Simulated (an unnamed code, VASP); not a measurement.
**SrBr3: VASP beside the unnamed code**

```xyz
4
Lattice="5.0921 0.0000 0.0000 0.0000 5.0921 0.0000 0.0000 0.0000 4.5581" Properties=species:S:1:pos:R:3 pbc="T T T"
Sr    0.0000    0.0000    0.0000
Br    0.0000    2.5460    2.2790
Br    2.5460    0.0000    2.2790
Br    2.5460    2.5460    0.0000
```

Alike in both runs: functional PBE; k mesh 10 × 10 × 10; occupations gaussian, width 0.1 eV; no spin polarisation.

The unnamed code relaxed the structure, and its values are those at the end. VASP's run is a single point on that final structure, the one shown.

```csv
,VASP,unnamed code
version,VASP 6.6.1,unnamed code
potentials or method,"VASP PAW PBE potentials, release 64 (Sr_sv, Br)","scalar-relativistic, plane waves, PAW"
plane-wave cutoff (eV),520,420
valence electrons in the cell,31,31
```

```csv
,VASP,unnamed code,unnamed code less VASP
gap on the k mesh at the Fermi level (eV),none,none,-
pressure (GPa),0.0,0.0,-0.05
```

A gap of «none» marks a metal or a gap that the smearing closes. With one functional, cell and mesh, what is left measures potentials, basis and numerics.

Run times:

- unnamed code: 162 s of wall time on 1 thread of an Arm Neoverse V2, started by `dft run input.yaml --threads 1 --pin off --max-ram 2560MiB --backend cpu --events-out ev --progress --plain --runs-dir out`.

Each time is that of a single run on a shared host, so it is rough. The unnamed code's time covers its whole relaxation, of 10 steps. The unnamed code was a development build. These times show the scale of the cost.
